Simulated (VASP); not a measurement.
# SiO2 (Fddd) in VASP: settings compared

Aim: see how the results for SiO2 move with the level of theory and the settings. Levels: r2SCAN, LDA, PBEsol, PBEsol+D4, PBE+D3(BJ). Tasks: single point, relaxation of cell and atoms.

Program: VASP 6.6.1. These are calculated values, not measurements. Logs are shortened: lines on timing, memory, paths and dates and some standing lists are left out, and cuts for length are marked.

## 1. The cell of the first run

The structure is orthorhombic, space group Fddd (No. 70). Conventional cell: a = 4.715 Å, b = 9.432 Å, c = 14.733 Å, α = 90.00°, β = 90.00°, γ = 90.00°. Si (site symmetry 2) has 4 O at 1.60 to 1.62 Å within 2.1 Å. Within 2.2 Å of O (site symmetry 2) lie 2 Si at 1.62 Å. Within 2.1 Å of O (site symmetry -1) lie 2 Si at 1.60 Å.

## 2. Single point, r2SCAN

Contents of POSCAR:

```
SiO2
1.0
    0.0000000000      4.7161358508      7.3666129923
    2.3576133595      0.0000000000      7.3666129923
    2.3576133595      4.7161358508      0.0000000000
Si O
4 8
Direct
    0.9368612734      0.9368612734      0.5631387266
    0.6868612734      0.6868612734      0.3131387266
    0.3131387266      0.3131387266      0.6868612734
    0.5631387266      0.5631387266      0.9368612734
    0.0637199233      0.4362800767      0.0637199233
    0.4362800767      0.0637199233      0.4362800767
    0.8137199233      0.1862800767      0.8137199233
    0.1862800767      0.8137199233      0.1862800767
    0.1250000000      0.6250000000      0.6250000000
    0.6250000000      0.6250000000      0.6250000000
    0.6250000000      0.6250000000      0.1250000000
    0.6250000000      0.1250000000      0.6250000000
```

Contents of INCAR.step1:

```
ALGO = Normal ; EDIFF = 1E-4
ENCUT = 520 ; GGA = PE
ISMEAR = -1 ; LASPH = True
LCHARG = False ; LREAL = False
LWAVE = True ; NBANDS = 44
NELM = 100 ; PREC = Accurate
SIGMA = 0.05
```

Contents of INCAR.step2:

```
ALGO = Normal ; EDIFF = 1E-7
ENCUT = 520 ; ISIF = 2
ISMEAR = -1 ; ISTART = 1
LASPH = True ; LCHARG = False
LMIXTAU = True ; LREAL = False
LWAVE = False ; METAGGA = R2SCAN
NBANDS = 44 ; NELM = 100
PREC = Accurate ; SIGMA = 0.05
```

Contents of KPOINTS:

```
k-points
0
Gamma
  7 7 7
```

Potentials or basis: VASP PAW PBE potentials, release 64 (Si, O).

The run is started by

```
$ cat potpaw_PBE.64/Si/POTCAR potpaw_PBE.64/O/POTCAR > POTCAR
$ cp INCAR.step1 INCAR
$ mpirun -np 1 vasp_std > vasp.out
$ cp INCAR.step2 INCAR
$ mpirun -np 1 vasp_std > vasp.out
```

OUTCAR:

```text
EDIFF = 1E-7
   ENCUT = 520
   ISIF = 2
   ISMEAR = -1
   ISTART = 1
   LASPH = True
   LREAL = False
   METAGGA = R2SCAN
   NELM = 100
   PREC = Accurate

 ion  position               nearest neighbor table
   1  0.937  0.937  0.563-   9 1.60  12 1.60   7 1.62   8 1.62   4 3.00   4 3.00
   2  0.687  0.687  0.313-  10 1.60  11 1.60   5 1.62   6 1.62   3 3.00   3 3.00
   3  0.313  0.313  0.687-   9 1.60  12 1.60   5 1.62   6 1.62   2 3.00   2 3.00
   4  0.563  0.563  0.937-  10 1.60  11 1.60   7 1.62   8 1.62   1 3.00   1 3.00
   5  0.064  0.436  0.064-   2 1.62   3 1.62
   6  0.436  0.064  0.436-   2 1.62   3 1.62
   7  0.814  0.186  0.814-   1 1.62   4 1.62
   8  0.186  0.814  0.186-   1 1.62   4 1.62
   9  0.125  0.625  0.625-   1 1.60   3 1.60
  10  0.625  0.625  0.625-   2 1.60   4 1.60
  11  0.625  0.625  0.125-   2 1.60   4 1.60
  12  0.625  0.125  0.625-   1 1.60   3 1.60

  LATTYP: Found a face centered orthorhombic cell.
 ALAT       =     4.7152267190
 B/A-ratio  =     2.0003856153
 C/A-ratio  =     3.1246060609

  Lattice vectors:

 A1 = (   0.0000000000,   4.7161358508,   7.3666129923)
 A2 = (   2.3576133595,   0.0000000000,   7.3666129923)
 A3 = (   2.3576133595,   4.7161358508,   0.0000000000)

Analysis of symmetry for initial positions (statically):
=====================================================================
 Subroutine PRICEL returns:
 Original cell was already a primitive cell.

 Routine SETGRP: Setting up the symmetry group for a
 face centered orthorhombic supercell.

 Subroutine GETGRP returns: Found  8 space group operations
 (whereof  4 operations were pure point group operations)
 out of a pool of  8 trial point group operations.

The static configuration has the point symmetry D_2 .
 The point group associated with its full space group is D_2h.

Analysis of symmetry for dynamics (positions and initial velocities):
=====================================================================
 Subroutine PRICEL returns:
 Original cell was already a primitive cell.

 Routine SETGRP: Setting up the symmetry group for a
 face centered orthorhombic supercell.

 Subroutine GETGRP returns: Found  8 space group operations
 (whereof  4 operations were pure point group operations)
 out of a pool of  8 trial point group operations.

The dynamic configuration has the point symmetry D_2 .
 The point group associated with its full space group is D_2h.

 Subroutine INISYM returns: Found  8 space group operations
 (whereof  4 operations are pure point group operations),
 and found     1 'primitive' translations

----------------------------------------------------------------------------------------

                                     Primitive cell

  volume of cell :     163.8162

  direct lattice vectors                    reciprocal lattice vectors
     0.000000000  4.716135851  7.366612992    -0.212078880  0.106018999  0.067873798
     2.357613360  0.000000000  7.366612992     0.212078880 -0.106018999  0.067873798
     2.357613360  4.716135851  0.000000000     0.212078880  0.106018999 -0.067873798

  length of vectors
     8.746937998  7.734683428  5.272596904     0.246625894  0.246625894  0.246625894

  position of ions in fractional coordinates (direct lattice)
     0.936861273  0.936861273  0.563138727
     0.686861273  0.686861273  0.313138727
     0.313138727  0.313138727  0.686861273
     0.563138727  0.563138727  0.936861273
     0.063719923  0.436280077  0.063719923
     0.436280077  0.063719923  0.436280077
     0.813719923  0.186280077  0.813719923
     0.186280077  0.813719923  0.186280077
     0.125000000  0.625000000  0.625000000
     0.625000000  0.625000000  0.625000000
     0.625000000  0.625000000  0.125000000
     0.625000000  0.125000000  0.625000000

  ion indices of the primitive-cell ions
   primitive index   ion index
                 1           1
                 2           2
                 3           3
                 4           4
                 5           5
                 6           6
                 7           7
                 8           8
                 9           9
                10          10
                11          11
                12          12

----------------------------------------------------------------------------------------

 KPOINTS: k-points

Automatic generation of k-mesh.
 Grid dimensions read from file:
 generate k-points for:    7    7    7

 Generating k-lattice:

  Cartesian coordinates                     Fractional coordinates (reciprocal lattice)
    -0.030296983  0.015145571  0.009696257     0.142857143  0.000000000  0.000000000
     0.030296983 -0.015145571  0.009696257     0.000000000  0.142857143  0.000000000
     0.030296983  0.015145571 -0.009696257    -0.000000000 -0.000000000  0.142857143

  Length of vectors
     0.035232271  0.035232271  0.035232271

  Shift w.r.t. Gamma in fractional coordinates (k-lattice)
     0.000000000  0.000000000  0.000000000

 Subroutine IBZKPT returns following result:
 ===========================================

 Found     64 irreducible k-points:

 Following reciprocal coordinates:
            Coordinates               Weight
  0.000000  0.000000  0.000000      1.000000
  0.142857  0.000000 -0.000000      8.000000
  0.285714  0.000000  0.000000      8.000000
  0.428571  0.000000 -0.000000      8.000000
  0.142857  0.142857  0.000000      2.000000
  0.285714  0.142857 -0.000000      8.000000
[... 16 lines left out ...]
  0.000000  0.142857  0.142857      2.000000
  0.285714  0.142857  0.142857      4.000000
 [... further k-points ...]
   k-points           NKPTS =     64   k-points in BZ     NKDIM =     64   number of bands    NBANDS=     44
   number of dos      NEDOS =    301   number of ions     NIONS =     12
   total plane-waves  NPLWV = 168000
   dimension x,y,z NGX =    70 NGY =   60 NGZ =   40
   dimension x,y,z NGXF=   140 NGYF=  120 NGZF=   80
   ions per type =               4   8
   NGX,Y,Z   is equivalent  to a cutoff of  13.30, 12.90, 12.61 a.u.
   NGXF,Y,Z  is equivalent  to a cutoff of  26.61, 25.79, 25.22 a.u.
 SYSTEM =  unknown system
   PREC   = accura    normal or accurate (medium, high low for compatibility)
   ISTART =      1    job   : 0-new  1-cont  2-samecut
   ICHARG =      0    charge: 1-file 2-atom 10-const
   ISPIN  =      1    spin polarized calculation?
   LNONCOLLINEAR =      F non collinear calculations
   LSORBIT =      F    spin-orbit coupling
   LASPH  =      T    aspherical Exc in radial PAW
   ENCUT  =  520.0 eV  38.22 Ry    6.18 a.u.  16.26 14.38  9.80*2*pi/ulx,y,z
   NELM   =    100;   NELMIN=  2; NELMDL=  0     # of ELM steps
   EDIFF  = 0.1E-06   stopping-criterion for ELM
   LREAL  =      F    real-space projection
   EDIFFG = 0.1E-05   stopping-criterion for IOM
   NSW    =      0    number of steps for IOM
   IBRION =     -1    ionic relax: 0-MD 1-quasi-New 2-CG
   NFREE  =      0    steps in history (QN), initial steepest desc. (CG)
   ISIF   =      2    stress and relaxation
   ISYM   =      2    0-nonsym 1-usesym 2-fastsym
   POTIM  = 0.5000    time-step for ionic-motion
   TEBEG  =    0.0;   TEEND  =   0.0 temperature during run
   PSTRESS=    0.0 pullay stress
   NELECT =      64.0000    total number of electrons
   NUPDOWN=      -1.0000    fix difference up-down
   EMIN   =  10.00;   EMAX   =-10.00  energy-range for DOS
   EFERMI =   0.00;   METHOD = LEGACY
   ISMEAR =    -1;   SIGMA  =   0.05  broadening in eV -4-tet -1-fermi 0-gaus
   EFERMI_NEDOS =   21; number of points for ismear=-14 and -15
   IALGO  =     38    algorithm
   IMIX   =      4    mixing-type and parameters
     AMIX     =   0.40;   BMIX     =  1.00
     AMIX_MAG =   1.60;   BMIX_MAG =  1.00
  volume/ion in A,a.u.               =      13.65        92.12
  Fermi-wavevector in a.u.,A,eV,Ry     =   1.196784  2.261595 19.487527  1.432293
  Thomas-Fermi vector in A             =   2.332716
   LORBIT       =      0    0 simple, 1 ext, 2 COOP (PROOUT), +10 PAW based schemes
   METAGGA = R2SCAN    functional components
   LHFCALC =     F    Hartree Fock is set to
   AEXX    =    0.0000 exact exchange contribution
   IVDW    =     0    specifies the selected vdW correction
   LEPSILON=     F    determine dielectric tensor
   LRPA    =     F    only Hartree local field effects (RPA)
 non-spin polarized calculation
  energy-cutoff  :      520.00
  volume of cell :      163.82
 maximum number of plane-waves:      4435
 NGX is ok and might be reduce to    70

 number of electron      64.0000006 magnetization

 Free energy of the ion-electron system (eV)
  ---------------------------------------------------
  ext. energy  EPLUGINS =         0.00000000
  ---------------------------------------------------
  free energy    TOTEN  =      -119.08155117 eV

  energy without entropy =     -119.08155117  energy(sigma->0) =     -119.08155117

 E-fermi :   1.1054     XC(G=0):  -9.1910

 val. band max:        0.0207724239   @ k =   0.0000   0.0000   0.0000
 cond. band min:       6.4218165550   @ k =   0.0000   0.0000   0.0000
 fundamental gap:      6.4010441311
 Fermi energy:         1.1053998382

 k-point     1 :       0.0000    0.0000    0.0000
  band No.  band energies     occupation
      1     -20.3915      2.00000
      2     -19.4701      2.00000
      3     -19.4549      2.00000
      4     -18.4152      2.00000
      5     -18.3745      2.00000
      6     -18.2776      2.00000
[... 36 lines left out ...]
     43      12.8715      0.00000
     44      13.4160      0.00000
[... 1040 lines left out ...]
      4     -18.4572      2.00000
      5     -18.4044      2.00000
      6     -18.2996      2.00000
[... 36 lines left out ...]
     43      12.7911      0.00000
     44      13.2170      0.00000

 [... further k-points ...]

------------------------ aborting loop because EDIFF is reached ----------------------------------------

  FORCE on cell =-STRESS in cart. coord.  units (eV):
  Direction    XX          YY          ZZ          XY          YZ          ZX
  --------------------------------------------------------------------------------------
  -------------------------------------------------------------------------------------
  Total        0.3109714      0.0434724      0.2157189      0.0000000      0.0000000      0.0000000
  in kB        3.0414053      0.4251751      2.1098037      0.0000000      0.0000000      0.0000000
  external PRESSURE =       1.8587947 kB  Pullay stress =       0.0000000 kB

 VOLUME and BASIS-vectors are now :
 -----------------------------------------------------------------------------
  energy-cutoff  :      520.00
  volume of cell :      163.82
      direct lattice vectors                 reciprocal lattice vectors
     0.000000000  4.716135851  7.366612992    -0.212078880  0.106018999  0.067873798
     2.357613360  0.000000000  7.366612992     0.212078880 -0.106018999  0.067873798
     2.357613360  4.716135851  0.000000000     0.212078880  0.106018999 -0.067873798

 POSITION                                       TOTAL-FORCE (eV/Angst)
 -----------------------------------------------------------------------------------
      3.53642      7.07420     13.80299         0.000000     -0.000000     -0.048666
      2.35761      4.71614     10.11968        -0.000000     -0.000000     -0.048666
      2.35761      4.71614      4.61354        -0.000000     -0.000000      0.048666
      3.53642      7.07420      8.29685         0.000000     -0.000000      0.048666
      1.17881      0.60102      3.68331        -0.000000      0.010252     -0.000000
      1.17881      4.11511      3.68331        -0.000000     -0.010252     -0.000000
      2.35761      7.67523      7.36661         0.000000      0.010252      0.000000
      2.35761      1.75704      7.36661         0.000000     -0.010252      0.000000
      2.94702      3.53710      5.52496        -0.000000      0.000000      0.000000
      2.94702      5.89517      9.20827        -0.000000      0.000000     -0.000000
      1.76821      3.53710      9.20827         0.000000     -0.000000      0.000000
      1.76821      5.89517      5.52496         0.000000     -0.000000      0.000000
 -----------------------------------------------------------------------------------
    total drift:                                0.000000      0.000000      0.000000

  FREE ENERGIE OF THE ION-ELECTRON SYSTEM (eV)
  ---------------------------------------------------
  free  energy   TOTEN  =      -119.0815511710 eV

  energy  without entropy=     -119.0815511710  energy(sigma->0) =     -119.08155117
```

Run time: 2.2 h. Hardware: 1 thread of Intel Xeon 8259CL, shared host; peak memory 0.65 GiB.

What came out:

```yaml
Free_energy: -119.0816 eV
Pressure: 0.2 GPa
Largest_force: 0.049 eV/Å
Band_gap_on_the_k_mesh: 6.40 eV
```

Forces on the atoms (eV/Å):
```
Si   0.000  0.000 -0.049
Si   0.000  0.000 -0.049
Si   0.000  0.000  0.049
Si   0.000  0.000  0.049
O    0.000  0.010  0.000
O    0.000 -0.010  0.000
O    0.000  0.010  0.000
O    0.000 -0.010  0.000
O    0.000  0.000  0.000
O    0.000  0.000  0.000
O    0.000  0.000  0.000
O    0.000  0.000  0.000
```

Caveat: the PAW data sets were made with another functional, which shifts forces and pressure a little. A k mesh can miss the band edges.

(Continued in part 2 of 2.)
